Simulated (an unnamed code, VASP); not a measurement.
**Two plane-wave programs on SrO**

File INCAR:

```
PREC = Accurate
ENCUT = 520
EDIFF = 1E-6
ISMEAR = 0
SIGMA = 0.02
LREAL = F
LASPH = T
NELM = 100
ALGO = Normal
ISIF = 2
LWAVE = F
LCHARG = F
GGA = PE
NBANDS = 24
```

KPOINTS

```
Automatic mesh
0
Gamma
  6 6 6
```

File POSCAR:

```
SrO
1.0
    1.7963443317      1.0371198835      6.2504139946
   -1.7963443317      1.0371198835      6.2504139946
    0.0000000000     -2.0742397669      6.2504139946
Sr O
2 2
Direct
    0.1244731557      0.1244731557      0.1244731557
    0.9552864318      0.9552864318      0.9552864318
    0.5404846568      0.5404846568      0.5404846568
    0.3716172475      0.3716172475      0.3716172475
```

Input for the unnamed code:

```yaml
crystal:
  lattice:
    - [1.7963443317, 1.0371198835, 6.2504139946]
    - [-1.7963443317, 1.0371198835, 6.2504139946]
    - [0.0, -2.0742397669, 6.2504139946]
  atoms:
    - { symbol: Sr, position: [0.1244731557, 0.1244731557, 0.1244731557] }
    - { symbol: Sr, position: [0.9552864318, 0.9552864318, 0.9552864318] }
    - { symbol: O, position: [0.5404846568, 0.5404846568, 0.5404846568] }
    - { symbol: O, position: [0.3716172475, 0.3716172475, 0.3716172475] }
basis:
  ecutwfc: 420
kpoints:
  mp_grid: { grid: [6, 6, 6] }
  band_path:
    path:
      - [[0.0, 0.0, 0.0], [-0.5, -0.5, -0.5], [-0.5, -0.18502144, -0.81497856]]
      - [[-0.18502144, 0.18502144, -0.5], [0.0, 0.0, -0.5], [0.0, 0.0, 0.0], [0.0, 0.34251072, -0.34251072]]
      - [[-0.34251072, 0.0, -0.65748928], [-0.5, 0.0, -0.5], [0.0, 0.0, 0.0]]
    npoints: 14
hamiltonian:
  xc: pbe
scf:
  occupations: { method: gaussian, width: 0.02 }
  n_extra_bands: 10
output:
  forces: true
  stress: true
  eigenvalues: true
  populations: true
  dos: { projected: true, de: 0.02, nscf_kmesh: { grid: [9, 9, 9] } }
  bader: true
  write_density: true
  write_potential: true
  elf: true
  volumetric_format: npy
```

Alike in both runs: task single point; functional PBE; k mesh 6 × 6 × 6; occupations gaussian, width 0.02 eV; no spin polarisation.

```csv
,VASP,unnamed code
version,VASP 6.6.1,unnamed code
potentials or method,"VASP PAW PBE potentials, release 64 (Sr_sv, O)","scalar-relativistic, plane waves, PAW"
plane-wave cutoff (eV),520,420
valence electrons in the cell,32,32
```

```csv
,VASP,unnamed code,unnamed code less VASP
gap on the k mesh at the Fermi level (eV),3.31,3.33,+0.013
least direct gap on the mesh (eV),3.31,3.33,+0.013
pressure (GPa),0.5,0.0,-0.52
"traceless stress, the component that is largest in VASP (GPa)",0.07,0.03,-0.036
```

The functional is the same, so the differences come from potentials, cutoffs and numerics.

Run times:

|  | unnamed code | VASP |
| --- | --- | --- |
| wall time | 38 s | not given |
| run on | 1 thread | 1 core |
| processor | Arm Neoverse V2 | Intel Xeon Platinum 8259CL (Skylake/Cascade Lake) |
| launch command | `dft run input.yaml --threads 1 --pin off --max-ram 2560MiB --backend cpu --events-out ev --progress --plain --runs-dir out` | `mpirun -np 1 vasp_std > vasp.out` |

Each time is that of a single run on a host shared with other jobs, which can slow it. A run may also have computed things that aren't shown. The unnamed code was a development build.
